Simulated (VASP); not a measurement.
# MgBrF in VASP: a series of runs

The runs below take MgBrF through relaxation of cell and atoms, with PBE, PBEsol, LDA.

All numbers are computed with VASP 6.6.1; they aren't measurements. Logs are shortened: lines on timing, memory, paths and dates and some standing lists are left out, and cuts for length are marked.

## Step 1: The cell of the first run

The cell holds a slab with vacuum, 3 atoms: a = 2.855 Å, b = 2.855 Å, c = 18.000 Å, α = 90.00°, β = 90.00°, γ = 120.00°.

## Step 2: Relaxation of cell and atoms, PBE

Contents of INCAR:

```
SYSTEM = MgBrF
PREC = Accurate
ENCUT = 700
EDIFF = 1E-7
ISMEAR = -1
SIGMA = 0.02
LREAL = .False.
LASPH = .True.
NELM = 120
ALGO = Normal
ISIF = 3
LWAVE = .False.
LCHARG = .False.
LDIPOL = .True.
IDIPOL = 3
DIPOL = 0.5 0.5 0.500
GGA = PE
IBRION = 2
NSW = 80
EDIFFG = -0.005
GGA_COMPAT = .False.
NELMIN = 4
NELMDL = -8
LATTICE_CONSTRAINTS = .TRUE. .TRUE. .FALSE.
```

Contents of KPOINTS:

```
regular mesh
0
Gamma
  12 12 1
  0 0 0
```

Contents of POSCAR:

```
MgBrF
1.0
    2.8545053400      0.0000000000      0.0000000000
   -1.4272526700      2.4720741397      0.0000000000
    0.0000000000      0.0000000000     18.0000000000
Mg F Br
1 1 1
Direct
    0.3333333333      0.6666666667      0.5000000000
    0.6666666667      0.3333333333      0.5774187800
    0.6666666667      0.3333333333      0.4225812200
```

Potentials or basis: VASP PAW PBE potentials, release 64 (Mg, F, Br).

Launch:

```console
$ cat potpaw_PBE.64/Mg/POTCAR potpaw_PBE.64/F/POTCAR potpaw_PBE.64/Br/POTCAR > POTCAR
$ mpirun -np 1 vasp_std > vasp.out
```

OUTCAR:

```text
SYSTEM = MgBrF
   PREC = Accurate
   ENCUT = 700
   EDIFF = 1E-7
   ISMEAR = -1
   LREAL = .False.
   LASPH = .True.
   NELM = 120
   ISIF = 3
   GGA = PE
   IBRION = 2
   NSW = 80
   EDIFFG = -0.005
   NELMIN = 4
   NELMDL = -8

 ion  position               nearest neighbor table
   1  0.333  0.667  0.500-   2 2.16   3 2.16   2 2.16   3 2.16   2 2.16   3 2.16
   2  0.667  0.333  0.577-   1 2.16   1 2.16   1 2.16
   3  0.667  0.333  0.423-   1 2.16   1 2.16   1 2.16

  LATTYP: Found a hexagonal cell.
 ALAT       =     2.8545053400
 C/A-ratio  =     6.3058210989

  Lattice vectors:

 A1 = (   2.8545053400,   0.0000000000,   0.0000000000)
 A2 = (  -1.4272526700,   2.4720741397,   0.0000000000)
 A3 = (   0.0000000000,   0.0000000000,  18.0000000000)

Analysis of symmetry for initial positions (statically):
=====================================================================
 Subroutine PRICEL returns:
 Original cell was already a primitive cell.

 Routine SETGRP: Setting up the symmetry group for a
 hexagonal supercell.

 Subroutine GETGRP returns: Found  6 space group operations
 (whereof  6 operations were pure point group operations)
 out of a pool of 24 trial point group operations.

The static configuration has the point symmetry C_3v.

Analysis of symmetry for dynamics (positions and initial velocities):
=====================================================================
 Subroutine PRICEL returns:
 Original cell was already a primitive cell.

 Routine SETGRP: Setting up the symmetry group for a
 hexagonal supercell.

 Subroutine GETGRP returns: Found  6 space group operations
 (whereof  6 operations were pure point group operations)
 out of a pool of 24 trial point group operations.

The dynamic configuration has the point symmetry C_3v.

 Subroutine INISYM returns: Found  6 space group operations
 (whereof  6 operations are pure point group operations),
 and found     1 'primitive' translations

----------------------------------------------------------------------------------------

                                     Primitive cell

  volume of cell :     127.0179

  direct lattice vectors                    reciprocal lattice vectors
     2.854505340  0.000000000  0.000000000     0.350323394  0.202259306  0.000000000
    -1.427252670  2.472074140  0.000000000     0.000000000  0.404518612  0.000000000
     0.000000000  0.000000000 18.000000000     0.000000000  0.000000000  0.055555556

  length of vectors
     2.854505340  2.854505340 18.000000000     0.404518612  0.404518612  0.055555556

  position of ions in fractional coordinates (direct lattice)
     0.333333333  0.666666667  0.500000000
     0.666666667  0.333333333  0.577418780
     0.666666667  0.333333333  0.422581220

  ion indices of the primitive-cell ions
   primitive index   ion index
                 1           1
                 2           2
                 3           3

----------------------------------------------------------------------------------------

 KPOINTS: regular mesh

Automatic generation of k-mesh.
 Grid dimensions read from file:
 generate k-points for:   12   12    1

 Generating k-lattice:

  Cartesian coordinates                     Fractional coordinates (reciprocal lattice)
     0.029193616  0.016854942  0.000000000     0.083333333 -0.000000000  0.000000000
     0.000000000  0.033709884  0.000000000     0.000000000  0.083333333  0.000000000
     0.000000000  0.000000000  0.055555556     0.000000000  0.000000000  1.000000000

  Length of vectors
     0.033709884  0.033709884  0.055555556

  Shift w.r.t. Gamma in fractional coordinates (k-lattice)
     0.000000000  0.000000000  0.000000000

 Subroutine IBZKPT returns following result:
 ===========================================

[... 31 lines left out ...]
 SYSTEM =  MgBrF
   PREC   = accura    normal or accurate (medium, high low for compatibility)
   ISTART =      0    job   : 0-new  1-cont  2-samecut
   ICHARG =      2    charge: 1-file 2-atom 10-const
   ISPIN  =      1    spin polarized calculation?
   LNONCOLLINEAR =      F non collinear calculations
   LSORBIT =      F    spin-orbit coupling
   LASPH  =      T    aspherical Exc in radial PAW
   ENCUT  =  700.0 eV  51.45 Ry    7.17 a.u.   6.16  6.16 38.83*2*pi/ulx,y,z
   NELM   =    120;   NELMIN=  4; NELMDL= -8     # of ELM steps
   EDIFF  = 0.1E-06   stopping-criterion for ELM
   LREAL  =      F    real-space projection
   EDIFFG = -.5E-02   stopping-criterion for IOM
   NSW    =     80    number of steps for IOM
   IBRION =      2    ionic relax: 0-MD 1-quasi-New 2-CG
   NFREE  =      1    steps in history (QN), initial steepest desc. (CG)
   ISIF   =      3    stress and relaxation
   ISYM   =      2    0-nonsym 1-usesym 2-fastsym
   POTIM  = 0.5000    time-step for ionic-motion
   TEBEG  =    0.0;   TEEND  =   0.0 temperature during run
   PSTRESS=    0.0 pullay stress
   NELECT =      16.0000    total number of electrons
   NUPDOWN=      -1.0000    fix difference up-down
   EMIN   =  10.00;   EMAX   =-10.00  energy-range for DOS
   EFERMI =   0.00;   METHOD = LEGACY
   ISMEAR =    -1;   SIGMA  =   0.02  broadening in eV -4-tet -1-fermi 0-gaus
   EFERMI_NEDOS =   21; number of points for ismear=-14 and -15
   IALGO  =     38    algorithm
   IMIX   =      4    mixing-type and parameters
     AMIX     =   0.40;   BMIX     =  1.00
     AMIX_MAG =   1.60;   BMIX_MAG =  1.00
  volume/ion in A,a.u.               =      42.34       285.72
  Fermi-wavevector in a.u.,A,eV,Ry     =   0.820654  1.550810  9.163147  0.673472
  Thomas-Fermi vector in A             =   1.931674
   LORBIT       =      0    0 simple, 1 ext, 2 COOP (PROOUT), +10 PAW based schemes
   GGA     = PE    functional components
   LHFCALC =     F    Hartree Fock is set to
   AEXX    =    0.0000 exact exchange contribution
   IVDW    =     0    specifies the selected vdW correction
   LEPSILON=     F    determine dielectric tensor
   LRPA    =     F    only Hartree local field effects (RPA)
 conjugate gradient relaxation of ions
 non-spin polarized calculation
  energy-cutoff  :      700.00
  volume of cell :      127.02
 maximum number of plane-waves:      5362
 NGX is ok and might be reduce to    28
   NGX = 13   NGY = 13   NGZ = 77

--------------------------------------- Ionic step        1  -------------------------------------------

 number of electron      15.9999999 magnetization

 Free energy of the ion-electron system (eV)
  ---------------------------------------------------
  ext. energy  EPLUGINS =         0.00000000
  ---------------------------------------------------
  free energy    TOTEN  =        -6.90006525 eV

  energy without entropy =       -6.90006525  energy(sigma->0) =       -6.90006525

------------------------ aborting loop because EDIFF is reached ----------------------------------------

  FORCE on cell =-STRESS in cart. coord.  units (eV):
  Direction    XX          YY          ZZ          XY          YZ          ZX
  --------------------------------------------------------------------------------------
  -------------------------------------------------------------------------------------
  Total       18.1360515     18.1360515      7.4160583      0.0000000      0.0000000     -0.0000000
  in kB      228.7644130    228.7644130     93.5446294      0.0000000      0.0000000     -0.0000000
  external PRESSURE =     183.6911518 kB  Pullay stress =       0.0000000 kB
[... 18 lines left out ...]
  FREE ENERGIE OF THE ION-ELECTRON SYSTEM (eV)
  ---------------------------------------------------
  free  energy   TOTEN  =        -6.9000652457 eV

  energy  without entropy=       -6.9000652457  energy(sigma->0) =       -6.90006525

 dipolmoment           0.000000      0.000000      0.032617 electrons x Angstroem

--------------------------------------- Ionic step        2  -------------------------------------------

 number of electron      16.0000001 magnetization

------------------------ aborting loop because EDIFF is reached ----------------------------------------
[... 63 lines left out ...]
  FREE ENERGIE OF THE ION-ELECTRON SYSTEM (eV)
  ---------------------------------------------------
  free  energy   TOTEN  =       -11.0817962874 eV

  energy  without entropy=      -11.0817962874  energy(sigma->0) =      -11.08179629

[... ionic steps 4 to 7 ...]

--------------------------------------- Ionic step        8  -------------------------------------------

 number of electron      16.0000003 magnetization

------------------------ aborting loop because EDIFF is reached ----------------------------------------
[... 69 lines left out ...]
--------------------------------------- Ionic step       10  -------------------------------------------

 number of electron      16.0000004 magnetization

 dipolmoment           0.000000      0.000000     -0.054778 electrons x Angstroem

 Free energy of the ion-electron system (eV)
  ---------------------------------------------------
  ext. energy  EPLUGINS =         0.00000000
  ---------------------------------------------------
  free energy    TOTEN  =       -11.17136151 eV

  energy without entropy =      -11.17136151  energy(sigma->0) =      -11.17136151

 E-fermi :  -2.9815     XC(G=0):  -3.2101

 val. band max:       -3.4005125577   @ k =   0.0000   0.0000   0.0000
 cond. band min:      -1.4492517903   @ k =   0.0000   0.0000   0.0000
 fundamental gap:      1.9512607673
 Fermi energy:        -2.9815026444

 k-point     1 :       0.0000    0.0000    0.0000
  band No.  band energies     occupation
      1     -26.9012      2.00000
      2     -18.1109      2.00000
      3      -8.9626      2.00000
      4      -8.2560      2.00000
      5      -8.2560      2.00000
      6      -6.2016      2.00000
      7      -3.4005      2.00000
      8      -3.4005      2.00000
      9      -1.4493      0.00000
     10       1.5449      0.00000
     11       2.2431      0.00000
     12       3.0953      0.00000
[... 258 lines left out ...]
      1     -26.7852      2.00000
      2     -17.0555      2.00000
      3      -9.0905      2.00000
      4      -9.0380      2.00000
      5      -8.3610      2.00000
      6      -6.8208      2.00000
      7      -6.6032      2.00000
      8      -4.9601      2.00000
      9       1.2831      0.00000
     10       2.2633      0.00000
     11       4.8544      0.00000
     12       5.6523      0.00000

------------------------ aborting loop because EDIFF is reached ----------------------------------------

 vacuum level on the upper side and lower side of the slab       (xc-potential included)        -0.572         0.385

  FORCE on cell =-STRESS in cart. coord.  units (eV):
  Direction    XX          YY          ZZ          XY          YZ          ZX
  --------------------------------------------------------------------------------------
  -------------------------------------------------------------------------------------
  Total       -0.0001555     -0.0001555     -0.0460029     -0.0000000      0.0000000      0.0000000
  in kB       -0.0013619     -0.0013619     -0.4029728     -0.0000000      0.0000000      0.0000000
  external PRESSURE =      -0.1352322 kB  Pullay stress =       0.0000000 kB
[... 18 lines left out ...]
  FREE ENERGIE OF THE ION-ELECTRON SYSTEM (eV)
  ---------------------------------------------------
  free  energy   TOTEN  =       -11.1713615082 eV

  energy  without entropy=      -11.1713615082  energy(sigma->0) =      -11.17136151

 reached required accuracy - stopping structural energy minimisation

 vacuum level on the upper side and lower side of the slab         1.843         2.816
```

Wall time 12 min (1 thread of AMD EPYC 7R13 (Zen 3), shared host); peak memory 0.38 GiB.

Results:

```
Free energy                           : -11.1714 eV
Relaxed cell                          : a = 3.425 Å, b = 3.425 Å, c = 18.000 Å, α = 90.00°, β = 90.00°, γ = 120.00°
Space group after relaxing (to 0.1 Å) : P3m1 (No. 156)
Energy gained by relaxing             : 1423.8 meV/atom
Ionic steps                           : 10
Largest force after relaxing          : 0.005 eV/Å
Band gap on the k mesh                : 1.95 eV
```

Forces in eV/Å, atoms in the order of the input:
```
Mg   0.000  0.000  0.005
F    0.000  0.000 -0.003
Br   0.000  0.000 -0.002
```

Step by step:
| step | energy change (eV) | largest force (eV/Å) | pressure (GPa) | volume (Å³) |
| --- | --- | --- | --- | --- |
| 1 | 0.0000 | 10.2811 | 18.37 | 127.02 |
| 2 | -3.4219 | 1.9375 | -2.62 | 211.91 |
| 3 | -4.1817 | 0.6997 | 0.30 | 172.08 |
| 4 | -4.1838 | 0.9887 | -0.33 | 177.10 |
| 5 | -4.1880 | 0.8972 | -0.13 | 175.39 |
| 6 | -4.2451 | 0.5647 | -0.32 | 180.50 |
| 7 | -4.2637 | 0.2339 | -0.44 | 185.46 |
| 8 | -4.2709 | 0.0734 | -0.10 | 183.36 |
| 9 | -4.2712 | 0.0490 | -0.01 | 182.86 |
| 10 | -4.2713 | 0.0046 | -0.01 | 182.90 |

Final structure:
```
CELL_PARAMETERS angstrom
3.42538 0.00000 0.00000
-1.71269 2.96646 0.00000
0.00000 0.00000 18.00000
ATOMIC_POSITIONS crystal
Mg 0.33333 0.66667 0.51446
F 0.66667 0.33333 0.57029
Br 0.66667 0.33333 0.41525
```

Caveat: the volume moved by over 15 % at a fixed basis, so the end points are rough; the relaxation moved the vacuum too, so the length across it says nothing of the material.

## Step 3: Relaxation of cell and atoms, PBEsol

This run uses another cell than the first one.

Contents of INCAR:

```
  PREC = Accurate
  ENCUT = 700
  EDIFF = 1E-7
  ISMEAR = -1
  SIGMA = 0.02
  LREAL = F
  LASPH = T
  NELM = 120
  ALGO = Normal
  ISIF = 3
  LWAVE = F
  LCHARG = F
  LDIPOL = T
  IDIPOL = 3
  DIPOL = 0.5 0.5 0.306
  GGA = PS
  IBRION = 2
  NSW = 80
  EDIFFG = -0.005
  GGA_COMPAT = F
  NELMIN = 4
  NELMDL = -8
  LATTICE_CONSTRAINTS = .TRUE. .TRUE. .FALSE.
```

Contents of KPOINTS:

```
Automatic mesh
0
Gamma
  12 12 1
```

Contents of POSCAR:

```
MgBrF
1.0
    3.4334139354      0.0000000000      0.0000000000
   -1.7167069677      2.9734236898      0.0000000000
    0.0000000000      0.0000000000     29.3741521600
Mg F Br
1 1 1
Direct
    0.3333333333      0.6666666667      0.3152599602
    0.6666666667      0.3333333333      0.3494877342
    0.6666666667      0.3333333333      0.2544277717
```

Potentials or basis: VASP PAW PBE potentials, release 64 (Mg, F, Br).

Launch:

```console
$ cat potpaw_PBE.64/Mg/POTCAR potpaw_PBE.64/F/POTCAR potpaw_PBE.64/Br/POTCAR > POTCAR
$ mpirun -np 1 vasp_std > vasp.out
```

Run time: 14 min. Hardware: 1 thread of AMD EPYC 7R13 (Zen 3), shared host; peak memory 0.64 GiB.

Results (log left out):

| Quantity | Value |
| --- | --- |
| Free energy | -11.7851 eV |
| Relaxed cell | a = 3.381 Å, b = 3.381 Å, c = 29.374 Å, α = 90.00°, β = 90.00°, γ = 120.00° |
| Space group after relaxing (to 0.1 Å) | P3m1 (No. 156) |
| Energy gained by relaxing | 4.9 meV/atom |
| Ionic steps | 10 |
| Band gap on the k mesh | 1.84 eV |

The path:
```tsv
step	energy change (eV)	largest force (eV/Å)	pressure (GPa)	volume (Å³)
1	0.0000	0.1817	-0.39	299.88
2	-0.0144	0.0504	-0.07	292.02
3	-0.0147	0.0338	-0.01	290.69
4	-0.0147	0.0342	-0.01	290.51
5	-0.0147	0.0066	0.00	290.53
6	-0.0148	0.0022	0.00	290.54
7	-0.0148	0.0017	0.00	290.54
8	-0.0148	0.0004	0.00	290.54
9	-0.0148	0.0004	0.00	290.54
10	-0.0148	0.0015	-0.01	290.72
```

Final structure:
```
CELL_PARAMETERS angstrom
3.38055 0.00000 0.00000
-1.69028 2.92764 0.00000
0.00000 0.00000 29.37415
ATOMIC_POSITIONS crystal
Mg 0.33333 0.66667 0.31528
F 0.66667 0.33333 0.34911
Br 0.66667 0.33333 0.25478
```

Levels at points of the mesh, in eV from the valence-band top:
```tsv
k point	band 5	band 6	band 7	band 8	band 9	band 10	band 11	band 12
(0.00, 0.00, 0.00)	-5.15	-3.02	0.00	0.00	1.84	4.83	5.32	5.76
(0.50, 0.00, 0.00)	-5.32	-4.56	-1.88	-1.10	3.89	5.12	7.24	7.87
```

Caveat: the relaxation moved the vacuum too, so the length across it says nothing of the material; the PAW data sets were made with another functional, which shifts forces and pressure a little.

(Continued in part 2 of 2.)
